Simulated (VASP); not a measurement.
# Ge2Sb2O (P4/mmm) in VASP: notebook, part 2 of 2

VASP 6.6.1. Earlier steps stand in the parts before.

**3. Relaxation of cell and atoms, PBE**

This run uses another cell than the first one, of 21.08 Å³/atom.

INCAR

```
PREC     = Accurate       # precision mode
ENCUT    = 600            # plane-wave cutoff, eV
EDIFF    = 1E-7           # SCF threshold, eV
ISMEAR   = 0              # smearing method
SIGMA    = 0.1            # smearing width, eV
LREAL    = False          # projectors in reciprocal space
LASPH    = True           # aspherical terms in the spheres
NELM     = 120            # most SCF steps
ALGO     = Normal         # electronic algorithm
ISIF     = 3              # what is computed and relaxed
LWAVE    = False          # write WAVECAR
LCHARG   = False          # write CHGCAR
GGA      = PE             # functional
IBRION   = 2              # ionic algorithm
NSW      = 100            # ionic steps
EDIFFG   = -0.01          # ionic threshold
GGA_COMPAT= False        
NELMIN   = 4
```

KPOINTS

```
Automatic mesh
0
Gamma
  12 12 4
```

POSCAR

```
Ge2Sb2O
1.0
    3.3746837814      0.0000000000      0.0000000000
    0.0000000000      3.3746837814      0.0000000000
    0.0000000000      0.0000000000      9.2538309985
Ge Sb O
2 2 1
Direct
    0.5000000000      0.5000000000      0.2166801045
    0.5000000000      0.5000000000      0.7833198955
    0.0000000000      0.0000000000      0.0000000000
    0.0000000000      0.0000000000      0.5000000000
    0.5000000000      0.5000000000      0.5000000000
```

Potentials or basis: VASP PAW PBE potentials, release 64 (Ge_d, Sb, O).

On the command line:

```bash
$ cat potpaw_PBE.64/Ge_d/POTCAR potpaw_PBE.64/Sb/POTCAR potpaw_PBE.64/O/POTCAR > POTCAR
$ mpirun -np 1 vasp_std > vasp.out
```

OUTCAR:

```text
PREC = Accurate
   ENCUT = 600
   EDIFF = 1E-7
   ISMEAR = 0
   LREAL = False
   LASPH = True
   NELM = 120
   ISIF = 3
   GGA = PE
   IBRION = 2
   NSW = 100
   EDIFFG = -0.01
   NELMIN = 4

 ion  position               nearest neighbor table
   1  0.500  0.500  0.217-   3 3.12   3 3.12   3 3.12   3 3.12
   2  0.500  0.500  0.783-   3 3.12   3 3.12   3 3.12   3 3.12
   3  0.000  0.000  0.000-   1 3.12   2 3.12   1 3.12   2 3.12   1 3.12   2 3.12   1 3.12   2 3.12

   4  0.000  0.000  0.500-   5 2.39   5 2.39   5 2.39   5 2.39
   5  0.500  0.500  0.500-   4 2.39   4 2.39   4 2.39   4 2.39

  LATTYP: Found a simple tetragonal cell.
 ALAT       =     3.3746837814
 C/A-ratio  =     2.7421327739

  Lattice vectors:

 A1 = (   3.3746837814,   0.0000000000,   0.0000000000)
 A2 = (   0.0000000000,   3.3746837814,   0.0000000000)
 A3 = (   0.0000000000,   0.0000000000,   9.2538309985)

Analysis of symmetry for initial positions (statically):
=====================================================================
 Subroutine PRICEL returns:
 Original cell was already a primitive cell.

 Routine SETGRP: Setting up the symmetry group for a
 simple tetragonal supercell.

 Subroutine GETGRP returns: Found 16 space group operations
 (whereof 16 operations were pure point group operations)
 out of a pool of 16 trial point group operations.

The static configuration has the point symmetry D_4h.

Analysis of symmetry for dynamics (positions and initial velocities):
=====================================================================
 Subroutine PRICEL returns:
 Original cell was already a primitive cell.

 Routine SETGRP: Setting up the symmetry group for a
 simple tetragonal supercell.

 Subroutine GETGRP returns: Found 16 space group operations
 (whereof 16 operations were pure point group operations)
 out of a pool of 16 trial point group operations.

The dynamic configuration has the point symmetry D_4h.

 Subroutine INISYM returns: Found 16 space group operations
 (whereof 16 operations are pure point group operations),
 and found     1 'primitive' translations

----------------------------------------------------------------------------------------

                                     Primitive cell

  volume of cell :     105.3872

  direct lattice vectors                    reciprocal lattice vectors
     3.374683781  0.000000000  0.000000000     0.296324060  0.000000000  0.000000000
     0.000000000  3.374683781  0.000000000     0.000000000  0.296324060  0.000000000
     0.000000000  0.000000000  9.253830998     0.000000000  0.000000000  0.108063352

  length of vectors
     3.374683781  3.374683781  9.253830998     0.296324060  0.296324060  0.108063352

  position of ions in fractional coordinates (direct lattice)
     0.500000000  0.500000000  0.216680104
     0.500000000  0.500000000  0.783319895
     0.000000000  0.000000000  0.000000000
     0.000000000  0.000000000  0.500000000
     0.500000000  0.500000000  0.500000000

  ion indices of the primitive-cell ions
   primitive index   ion index
                 1           1
                 2           2
[... 66 lines left out ...]
   PREC   = accura    normal or accurate (medium, high low for compatibility)
   ISTART =      0    job   : 0-new  1-cont  2-samecut
   ICHARG =      2    charge: 1-file 2-atom 10-const
   ISPIN  =      1    spin polarized calculation?
   LNONCOLLINEAR =      F non collinear calculations
   LSORBIT =      F    spin-orbit coupling
   LASPH  =      T    aspherical Exc in radial PAW
   ENCUT  =  600.0 eV  44.10 Ry    6.64 a.u.   6.74  6.74 18.48*2*pi/ulx,y,z
   NELM   =    120;   NELMIN=  4; NELMDL= -5     # of ELM steps
   EDIFF  = 0.1E-06   stopping-criterion for ELM
   LREAL  =      F    real-space projection
   EDIFFG = -.1E-01   stopping-criterion for IOM
   NSW    =    100    number of steps for IOM
   IBRION =      2    ionic relax: 0-MD 1-quasi-New 2-CG
   NFREE  =      1    steps in history (QN), initial steepest desc. (CG)
   ISIF   =      3    stress and relaxation
   ISYM   =      2    0-nonsym 1-usesym 2-fastsym
   POTIM  = 0.5000    time-step for ionic-motion
   TEBEG  =    0.0;   TEEND  =   0.0 temperature during run
   PSTRESS=    0.0 pullay stress
   NELECT =      44.0000    total number of electrons
   NUPDOWN=      -1.0000    fix difference up-down
   EMIN   =  10.00;   EMAX   =-10.00  energy-range for DOS
   EFERMI =   0.00;   METHOD = LEGACY
   ISMEAR =     0;   SIGMA  =   0.10  broadening in eV -4-tet -1-fermi 0-gaus
   EFERMI_NEDOS =   21; number of points for ismear=-14 and -15
   IALGO  =     38    algorithm
   IMIX   =      4    mixing-type and parameters
     AMIX     =   0.40;   BMIX     =  1.00
     AMIX_MAG =   1.60;   BMIX_MAG =  1.00
  volume/ion in A,a.u.               =      21.08       142.24
  Fermi-wavevector in a.u.,A,eV,Ry     =   1.223573  2.312217 20.369696  1.497130
  Thomas-Fermi vector in A             =   2.358679
   LORBIT       =      0    0 simple, 1 ext, 2 COOP (PROOUT), +10 PAW based schemes
   GGA     = PE    functional components
   LHFCALC =     F    Hartree Fock is set to
   AEXX    =    0.0000 exact exchange contribution
   IVDW    =     0    specifies the selected vdW correction
   LEPSILON=     F    determine dielectric tensor
   LRPA    =     F    only Hartree local field effects (RPA)
 conjugate gradient relaxation of ions
 non-spin polarized calculation
 Gauss-broadening in eV      SIGMA  =   0.10
  energy-cutoff  :      600.00
  volume of cell :      105.39
 maximum number of plane-waves:      3576
 NGX is ok and might be reduce to    28

--------------------------------------- Ionic step        1  -------------------------------------------

 number of electron      44.0000011 magnetization

 Free energy of the ion-electron system (eV)
  ---------------------------------------------------
  ext. energy  EPLUGINS =         0.00000000
  ---------------------------------------------------
  free energy    TOTEN  =       -21.79957621 eV

  energy without entropy =      -21.78963327  energy(sigma->0) =      -21.79460474

------------------------ aborting loop because EDIFF is reached ----------------------------------------

  FORCE on cell =-STRESS in cart. coord.  units (eV):
  Direction    XX          YY          ZZ          XY          YZ          ZX
  --------------------------------------------------------------------------------------
  -------------------------------------------------------------------------------------
  Total       -0.1431946     -0.1431946     -0.9316303      0.0000000      0.0000000     -0.0000000
  in kB       -2.1769556     -2.1769556    -14.1633651      0.0000000      0.0000000     -0.0000000
  external PRESSURE =      -6.1724254 kB  Pullay stress =       0.0000000 kB
[... 98 lines left out ...]
  FREE ENERGIE OF THE ION-ELECTRON SYSTEM (eV)
  ---------------------------------------------------
  free  energy   TOTEN  =       -21.8065808600 eV

  energy  without entropy=      -21.7968392942  energy(sigma->0) =      -21.80171008

[... ionic steps 4 to 11 ...]

--------------------------------------- Ionic step       12  -------------------------------------------

 number of electron      44.0000015 magnetization

------------------------ aborting loop because EDIFF is reached ----------------------------------------
[... 73 lines left out ...]
--------------------------------------- Ionic step       14  -------------------------------------------

 number of electron      44.0000017 magnetization

 Free energy of the ion-electron system (eV)
  ---------------------------------------------------
  ext. energy  EPLUGINS =         0.00000000
  ---------------------------------------------------
  free energy    TOTEN  =       -21.81309667 eV

  energy without entropy =      -21.80392001  energy(sigma->0) =      -21.80850834

 E-fermi :   7.0871     XC(G=0): -10.4948

 val. band max:        7.0618161776   @ k =   0.4167   0.0833   0.2500
 cond. band min:       7.1040514827   @ k =   0.3333   0.1667   0.5000
 fundamental gap:      0.0422353051
 Fermi energy:         7.0870852731

 k-point     1 :       0.0000    0.0000    0.0000
  band No.  band energies     occupation
      1     -17.8528      2.00000
      2     -17.8474      2.00000
      3     -17.8337      2.00000
      4     -17.8337      2.00000
      5     -17.8326      2.00000
      6     -17.8326      2.00000
[... 685 lines left out ...]
     25       8.1258      0.00000
     26       8.4754      0.00000

 [... further k-points ...]

------------------------ aborting loop because EDIFF is reached ----------------------------------------

  FORCE on cell =-STRESS in cart. coord.  units (eV):
  Direction    XX          YY          ZZ          XY          YZ          ZX
  --------------------------------------------------------------------------------------
  -------------------------------------------------------------------------------------
  Total        0.0009728      0.0009728     -0.0280273      0.0000000     -0.0000000      0.0000000
  in kB        0.0149931      0.0149931     -0.4319780      0.0000000     -0.0000000      0.0000000
  external PRESSURE =      -0.1339973 kB  Pullay stress =       0.0000000 kB
[... 20 lines left out ...]
  FREE ENERGIE OF THE ION-ELECTRON SYSTEM (eV)
  ---------------------------------------------------
  free  energy   TOTEN  =       -21.8130966702 eV

  energy  without entropy=      -21.8039200079  energy(sigma->0) =      -21.80850834

 reached required accuracy - stopping structural energy minimisation
```

It took 40 min on 1 thread of Oxide Virtual Turin-like, shared host; peak memory 0.42 GiB.

What came out:

```
Free energy                           : -21.8131 eV
Relaxed volume                        : 20.79 Å³/atom
Relaxed cell                          : a = 3.392 Å, b = 3.392 Å, c = 9.035 Å, α = 90.00°, β = 90.00°, γ = 90.00°
Space group after relaxing (to 0.1 Å) : P4/mmm (No. 123)
Energy gained by relaxing             : 2.7 meV/atom
Ionic steps                           : 14
Pressure after relaxing               : 0.0 GPa
Largest force after relaxing          : 0.004 eV/Å
Band gap on the k mesh                : zero (bands 22 and 23 overlap by 2.49 eV)
```

Forces in eV/Å, atoms in the order of the input:
```
Ge   0.000  0.000  0.004
Ge   0.000  0.000 -0.004
Sb   0.000  0.000  0.000
Sb   0.000  0.000  0.000
O    0.000  0.000  0.000
```

Step by step:
```tsv
step	energy change (eV)	largest force (eV/Å)	pressure (GPa)	volume (Å³)
1	0.0000	0.0675	-0.62	105.39
2	-0.0062	0.0675	0.10	104.15
3	-0.0070	0.0667	0.51	103.49
4	-0.0113	0.0542	0.28	103.63
5	-0.0125	0.0448	0.09	103.76
6	-0.0125	0.0455	0.10	103.75
7	-0.0128	0.0396	-0.03	103.97
8	-0.0128	0.0325	-0.21	104.25
9	-0.0129	0.0349	-0.16	104.15
10	-0.0130	0.0301	-0.12	104.11
11	-0.0133	0.0168	-0.02	103.99
12	-0.0133	0.0148	0.00	103.97
13	-0.0134	0.0121	0.00	103.97
14	-0.0135	0.0039	-0.01	103.95
```

Final structure:
```
Ge Sb O
1.0
     3.39205    0.00000    0.00000
     0.00000    3.39205    0.00000
     0.00000    0.00000    9.03452
Ge Sb O
2 2 1
Direct
  0.50000 0.50000 0.22047
  0.50000 0.50000 0.77953
  0.00000 0.00000 0.00000
  0.00000 0.00000 0.50000
  0.50000 0.50000 0.50000
```

Caveat: spin-orbit coupling is left out, which moves the levels of the heavy elements.

The gap in the log of VASP goes by the Fermi energy; the results here count the filled bands.